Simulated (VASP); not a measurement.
Write the native input for VASP 6.6.1 that does the following.

| Property | Result |
| --- | --- |
| Task | single point |
| Functional | PBE |
| Potentials or basis | VASP PAW PBE potentials, release 64 (Nb_sv, B) |
| Cutoff | 500 eV |
| k mesh | 3 × 3 × 5 |
| Occupations | gaussian, width 0.2 eV |
| Spin | no spin polarisation |
| Dipole correction | no |
| Further INCAR settings | ALGO = Normal; EDIFF = 1e-06; NBANDS = 37 |

The structure of Nb3B5 lies in POSCAR:

```
Nb3B5
1.0
    5.4219231600      0.0000000000      0.0000000000
   -2.7109615800      4.6955231939      0.0000000000
    0.0000000000      0.0000000000      3.2028919069
Nb B
3 5
Direct
    0.0000000000      0.6759729109      0.0000000000
    0.3240270891      0.3240270891      0.0000000000
    0.6759729109      0.0000000000      0.0000000000
    0.6666666667      0.3333333333      0.5000000000
    0.3333333333      0.6666666667      0.5000000000
    0.0000000000      0.3464321271      0.5000000000
    0.3464321271      0.0000000000      0.5000000000
    0.6535678729      0.6535678729      0.5000000000
```

The cell was generated, and may not be a known phase.

One way to write it, as run:

INCAR

```
SYSTEM = Nb3B5
PREC     = Accurate       ! precision mode
ENCUT    = 500            ! plane-wave cutoff, eV
EDIFF    = 1E-6           ! SCF threshold, eV
ISMEAR   = 0              ! smearing method
SIGMA    = 0.2            ! smearing width, eV
LREAL    = .False.        ! projectors in reciprocal space
LASPH    = .True.         ! aspherical terms in the spheres
NELM     = 120            ! most SCF steps
ALGO     = Normal         ! electronic algorithm
ISIF     = 2              ! what is computed and relaxed
LWAVE    = .False.        ! write WAVECAR
LCHARG   = .False.        ! write CHGCAR
GGA      = PE             ! functional
NBANDS   = 37             ! bands
GGA_COMPAT= .False.
```

KPOINTS

```
Automatic mesh
0
Gamma
  3 3 5
  0 0 0
```

Potentials or basis: VASP PAW PBE potentials, release 64 (Nb_sv, B).

Run with:

```console
$ cat potpaw_PBE.64/Nb_sv/POTCAR potpaw_PBE.64/B/POTCAR > POTCAR
$ mpirun -np 1 vasp_std > vasp.out
```

Results of the run:

The pressure is -0.6 GPa. The largest force is 0.008 eV/Å and the band gap on the k mesh is zero (bands 27 and 28 overlap by 1.23 eV).

Caveat: the k points lie up to 0.45 Å⁻¹ apart, too coarse for converged energies and pressures of a metal.

Run time: 46 s on 1 thread of Intel Xeon 8481C, on a shared host, peak memory 0.18 GiB.
